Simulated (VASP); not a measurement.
# PbO2 (P4_2/nmc) in VASP: single point with PBE

Aim: the single point of PbO2 with PBE.

Program: VASP 6.6.1. These are calculated values, not measurements. Logs are shortened: lines on timing, memory, paths and dates and some standing lists are left out, and cuts for length are marked.

**1. The cell of the first run**

Symmetry: P4_2/nmc, No. 137, tetragonal system. The conventional cell has a = 3.770 Å, b = 3.770 Å, c = 5.792 Å, α = 90.00°, β = 90.00°, γ = 90.00°. Within 2.9 Å of Pb (site symmetry -4m2) lie 8 O at 2.17 to 2.62 Å. O (site symmetry 2mm) has 4 Pb at 2.17 to 2.62 Å and 6 O at 2.77 to 2.90 Å within 2.9 Å.

**2. Single point, PBE**

INCAR reads:

```
ALGO = Normal
EDIFF = 1E-6
ENCUT = 520
GGA = PE
ISIF = 2
ISMEAR = 0
LASPH = True
LCHARG = False
LREAL = False
LWAVE = False
NBANDS = 35
NELM = 100
PREC = Accurate
SIGMA = 0.1
```

KPOINTS reads:

```
k-points
0
Gamma
  6 6 2
```

POSCAR reads:

```
PbO2
1.0
    3.7704320097      0.0000000000      0.0000000000
    0.0000000000      3.7704320097      0.0000000000
    0.0000000000      0.0000000000      5.7920718263
Pb O
2 4
Direct
    0.0000000000      0.0000000000      0.5000000000
    0.5000000000      0.5000000000      0.0000000000
    0.0000000000      0.5000000000      0.8151810584
    0.0000000000      0.5000000000      0.3151810584
    0.5000000000      0.0000000000      0.6848189416
    0.5000000000      0.0000000000      0.1848189416
```

Potentials or basis: VASP PAW PBE potentials, release 64 (Pb_d, O).

The run is started by

```bash
$ cat potpaw_PBE.64/Pb_d/POTCAR potpaw_PBE.64/O/POTCAR > POTCAR
$ mpirun -np 1 vasp_std > vasp.out
```

OUTCAR:

```text
EDIFF = 1E-6
   ENCUT = 520
   GGA = PE
   ISIF = 2
   ISMEAR = 0
   LASPH = True
   LREAL = False
   NELM = 100
   PREC = Accurate

 ion  position               nearest neighbor table
   1  0.000  0.000  0.500-   4 2.17   5 2.17   4 2.17   5 2.17   3 2.62   3 2.62   6 2.62   6 2.62
                             2 3.94   2 3.94   2 3.94   2 3.94   2 3.94   2 3.94   2 3.94   2 3.94
   2  0.500  0.500  0.000-   3 2.17   6 2.17   6 2.17   3 2.17   5 2.62   5 2.62   4 2.62   4 2.62
                             1 3.94   1 3.94   1 3.94   1 3.94   1 3.94   1 3.94   1 3.94   1 3.94
   3  0.000  0.500  0.815-   2 2.17   2 2.17   1 2.62   1 2.62
   4  0.000  0.500  0.315-   1 2.17   1 2.17   2 2.62   2 2.62
   5  0.500  0.000  0.685-   1 2.17   1 2.17   2 2.62   2 2.62
   6  0.500  0.000  0.185-   2 2.17   2 2.17   1 2.62   1 2.62

  LATTYP: Found a simple tetragonal cell.
 ALAT       =     3.7704320097
 C/A-ratio  =     1.5361825413

  Lattice vectors:

 A1 = (   3.7704320097,   0.0000000000,   0.0000000000)
 A2 = (   0.0000000000,   3.7704320097,   0.0000000000)
 A3 = (   0.0000000000,   0.0000000000,   5.7920718263)

Analysis of symmetry for initial positions (statically):
=====================================================================
 Subroutine PRICEL returns:
 Original cell was already a primitive cell.

 Routine SETGRP: Setting up the symmetry group for a
 simple tetragonal supercell.

 Subroutine GETGRP returns: Found 16 space group operations
 (whereof  8 operations were pure point group operations)
 out of a pool of 16 trial point group operations.

The static configuration has the point symmetry D_2d.
 The point group associated with its full space group is D_4h.

Analysis of symmetry for dynamics (positions and initial velocities):
=====================================================================
 Subroutine PRICEL returns:
 Original cell was already a primitive cell.

 Routine SETGRP: Setting up the symmetry group for a
 simple tetragonal supercell.

 Subroutine GETGRP returns: Found 16 space group operations
 (whereof  8 operations were pure point group operations)
 out of a pool of 16 trial point group operations.

The dynamic configuration has the point symmetry D_2d.
 The point group associated with its full space group is D_4h.

 Subroutine INISYM returns: Found 16 space group operations
 (whereof  8 operations are pure point group operations),
 and found     1 'primitive' translations

----------------------------------------------------------------------------------------

                                     Primitive cell

  volume of cell :      82.3410

  direct lattice vectors                    reciprocal lattice vectors
     3.770432010  0.000000000  0.000000000     0.265221597  0.000000000  0.000000000
     0.000000000  3.770432010  0.000000000     0.000000000  0.265221597  0.000000000
     0.000000000  0.000000000  5.792071826     0.000000000  0.000000000  0.172649793

  length of vectors
     3.770432010  3.770432010  5.792071826     0.265221597  0.265221597  0.172649793

  position of ions in fractional coordinates (direct lattice)
     0.000000000  0.000000000  0.500000000
     0.500000000  0.500000000  0.000000000
     0.000000000  0.500000000  0.815181058
     0.000000000  0.500000000  0.315181058
     0.500000000  0.000000000  0.684818942
     0.500000000  0.000000000  0.184818942

  ion indices of the primitive-cell ions
   primitive index   ion index
                 1           1
                 2           2
                 3           3
                 4           4
                 5           5
                 6           6

----------------------------------------------------------------------------------------

 KPOINTS: k-points

Automatic generation of k-mesh.
 Grid dimensions read from file:
 generate k-points for:    6    6    2

 Generating k-lattice:

  Cartesian coordinates                     Fractional coordinates (reciprocal lattice)
     0.044203600  0.000000000  0.000000000     0.166666667  0.000000000  0.000000000
     0.000000000  0.044203600  0.000000000     0.000000000  0.166666667  0.000000000
     0.000000000  0.000000000  0.086324896     0.000000000  0.000000000  0.500000000

  Length of vectors
     0.044203600  0.044203600  0.086324896

  Shift w.r.t. Gamma in fractional coordinates (k-lattice)
     0.000000000  0.000000000  0.000000000

 Subroutine IBZKPT returns following result:
 ===========================================

 Found     20 irreducible k-points:

 Following reciprocal coordinates:
            Coordinates               Weight
  0.000000  0.000000  0.000000      1.000000
  0.166667  0.000000  0.000000      4.000000
  0.333333  0.000000  0.000000      4.000000
  0.500000  0.000000  0.000000      2.000000
  0.166667  0.166667  0.000000      4.000000
  0.333333  0.166667  0.000000      8.000000
[... 12 lines left out ...]
  0.500000  0.333333  0.500000      4.000000
  0.500000  0.500000  0.500000      1.000000
   k-points           NKPTS =     20   k-points in BZ     NKDIM =     20   number of bands    NBANDS=     35
   number of dos      NEDOS =    301   number of ions     NIONS =      6
   total plane-waves  NPLWV =  37632
   dimension x,y,z NGX =    28 NGY =   28 NGZ =   48
   dimension x,y,z NGXF=    56 NGYF=   56 NGZF=   96
   ions per type =               2   4
   NGX,Y,Z   is equivalent  to a cutoff of  12.35, 12.35, 13.78 a.u.
   NGXF,Y,Z  is equivalent  to a cutoff of  24.69, 24.69, 27.55 a.u.
 SYSTEM =  unknown system
   PREC   = accura    normal or accurate (medium, high low for compatibility)
   ISTART =      0    job   : 0-new  1-cont  2-samecut
   ICHARG =      2    charge: 1-file 2-atom 10-const
   ISPIN  =      1    spin polarized calculation?
   LNONCOLLINEAR =      F non collinear calculations
   LSORBIT =      F    spin-orbit coupling
   LASPH  =      T    aspherical Exc in radial PAW
   ENCUT  =  520.0 eV  38.22 Ry    6.18 a.u.   7.01  7.01 10.77*2*pi/ulx,y,z
   NELM   =    100;   NELMIN=  2; NELMDL= -5     # of ELM steps
   EDIFF  = 0.1E-05   stopping-criterion for ELM
   LREAL  =      F    real-space projection
   EDIFFG = 0.1E-04   stopping-criterion for IOM
   NSW    =      0    number of steps for IOM
   IBRION =     -1    ionic relax: 0-MD 1-quasi-New 2-CG
   NFREE  =      0    steps in history (QN), initial steepest desc. (CG)
   ISIF   =      2    stress and relaxation
   ISYM   =      2    0-nonsym 1-usesym 2-fastsym
   POTIM  = 0.5000    time-step for ionic-motion
   TEBEG  =    0.0;   TEEND  =   0.0 temperature during run
   PSTRESS=    0.0 pullay stress
   NELECT =      52.0000    total number of electrons
   NUPDOWN=      -1.0000    fix difference up-down
   EMIN   =  10.00;   EMAX   =-10.00  energy-range for DOS
   EFERMI =   0.00;   METHOD = LEGACY
   ISMEAR =     0;   SIGMA  =   0.10  broadening in eV -4-tet -1-fermi 0-gaus
   EFERMI_NEDOS =   21; number of points for ismear=-14 and -15
   IALGO  =     38    algorithm
   IMIX   =      4    mixing-type and parameters
     AMIX     =   0.40;   BMIX     =  1.00
     AMIX_MAG =   1.60;   BMIX_MAG =  1.00
  volume/ion in A,a.u.               =      13.72        92.61
  Fermi-wavevector in a.u.,A,eV,Ry     =   1.404550  2.654215 26.841041  1.972761
  Thomas-Fermi vector in A             =   2.527100
   LORBIT       =      0    0 simple, 1 ext, 2 COOP (PROOUT), +10 PAW based schemes
   GGA     = PE    functional components
   LHFCALC =     F    Hartree Fock is set to
   AEXX    =    0.0000 exact exchange contribution
   IVDW    =     0    specifies the selected vdW correction
   LEPSILON=     F    determine dielectric tensor
   LRPA    =     F    only Hartree local field effects (RPA)
 non-spin polarized calculation
 Gauss-broadening in eV      SIGMA  =   0.10
  energy-cutoff  :      520.00
  volume of cell :       82.34
 maximum number of plane-waves:      2240
   NGX = 15   NGY = 15   NGZ = 21

 number of electron      51.9999989 magnetization

 Free energy of the ion-electron system (eV)
  ---------------------------------------------------
  ext. energy  EPLUGINS =         0.00000000
  ---------------------------------------------------
  free energy    TOTEN  =       -31.53210313 eV

  energy without entropy =      -31.52940838  energy(sigma->0) =      -31.53075576

 E-fermi :   4.7110     XC(G=0): -10.9080

 val. band max:        4.6859816142   @ k =   0.5000   0.5000   0.0000
 cond. band min:       5.3220835620   @ k =   0.1667   0.0000   0.0000
 fundamental gap:      0.6361019478
 Fermi energy:         4.7109794455

 k-point     1 :       0.0000    0.0000    0.0000
  band No.  band energies     occupation
      1     -13.3430      2.00000
      2     -12.8378      2.00000
      3     -12.7384      2.00000
      4     -11.6958      2.00000
      5     -10.6494      2.00000
      6     -10.6494      2.00000
[... 27 lines left out ...]
     34      16.0369      0.00000
     35      16.0385      0.00000

 k-point     2 :       0.1667    0.0000    0.0000
  band No.  band energies     occupation
      1     -13.2212      2.00000
      2     -12.7928      2.00000
      3     -12.7293      2.00000
      4     -11.9050      2.00000
      5     -10.6353      2.00000
      6     -10.5678      2.00000
[... 27 lines left out ...]
     34      15.4298      0.00000
     35      15.9046      0.00000

 k-point     3 :       0.3333    0.0000    0.0000
  band No.  band energies     occupation
      1     -12.9521      2.00000
      2     -12.7181      2.00000
      3     -12.6746      2.00000
      4     -12.2587      2.00000
      5     -10.5981      2.00000
      6     -10.5090      2.00000
[... 27 lines left out ...]
     34      15.4151      0.00000
     35      15.6732      0.00000
[... 571 lines left out ...]
 k-point    19 :       0.5000    0.3333    0.5000
  band No.  band energies     occupation
      1     -12.6431      2.00000
      2     -12.6431      2.00000
      3     -12.5016      2.00000
      4     -12.5016      2.00000
      5     -10.5110      2.00000
      6     -10.5110      2.00000
[... 27 lines left out ...]
     34      14.7494      0.00000
     35      15.9025      0.00000

 k-point    20 :       0.5000    0.5000    0.5000
  band No.  band energies     occupation
      1     -12.5576      2.00000
      2     -12.5576      2.00000
      3     -12.5576      2.00000
      4     -12.5576      2.00000
      5     -10.4614      2.00000
      6     -10.4614      2.00000
[... 27 lines left out ...]
     34      14.7647      0.00000
     35      15.5673      0.00000

------------------------ aborting loop because EDIFF is reached ----------------------------------------

  FORCE on cell =-STRESS in cart. coord.  units (eV):
  Direction    XX          YY          ZZ          XY          YZ          ZX
  --------------------------------------------------------------------------------------
  -------------------------------------------------------------------------------------
  Total        0.2988786      0.2988786      0.0586426      0.0000000      0.0000000     -0.0000000
  in kB        5.8155293      5.8155293      1.1410581      0.0000000      0.0000000     -0.0000000
  external PRESSURE =       4.2573722 kB  Pullay stress =       0.0000000 kB

 VOLUME and BASIS-vectors are now :
 -----------------------------------------------------------------------------
  energy-cutoff  :      520.00
  volume of cell :       82.34
      direct lattice vectors                 reciprocal lattice vectors
     3.770432010  0.000000000  0.000000000     0.265221597  0.000000000  0.000000000
     0.000000000  3.770432010  0.000000000     0.000000000  0.265221597  0.000000000
     0.000000000  0.000000000  5.792071826     0.000000000  0.000000000  0.172649793

 POSITION                                       TOTAL-FORCE (eV/Angst)
 -----------------------------------------------------------------------------------
      0.00000      0.00000      2.89604         0.000000     -0.000000      0.000000
      1.88522      1.88522      0.00000         0.000000      0.000000      0.000000
      0.00000      1.88522      4.72159        -0.000000      0.000000     -0.019708
      0.00000      1.88522      1.82555         0.000000     -0.000000     -0.019708
      1.88522      0.00000      3.96652         0.000000     -0.000000      0.019708
      1.88522      0.00000      1.07048        -0.000000     -0.000000      0.019708
 -----------------------------------------------------------------------------------
    total drift:                                0.000000      0.000000      0.000000

  FREE ENERGIE OF THE ION-ELECTRON SYSTEM (eV)
  ---------------------------------------------------
  free  energy   TOTEN  =       -31.5321031288 eV

  energy  without entropy=      -31.5294083832  energy(sigma->0) =      -31.53075576
```

It took 21 s on 1 thread of Intel Xeon 6975P-C (Granite Rapids), shared host; peak memory 0.2 GiB.

What came out:

```
Free energy            : -31.5321 eV
Pressure               : 0.4 GPa
Largest force          : 0.020 eV/Å
Band gap on the k mesh : zero (band 26 reaches 4.69 eV, above the bottom of band 27 at 4.57 eV)
```

Forces in eV/Å, atoms in the order of the input:
```
Pb   0.000  0.000  0.000
Pb   0.000  0.000  0.000
O    0.000  0.000 -0.020
O    0.000  0.000 -0.020
O    0.000  0.000  0.020
O    0.000  0.000  0.020
```

Caveat: the k points lie up to 0.54 Å⁻¹ apart; spin-orbit coupling is left out, which moves the levels of the heavy elements.
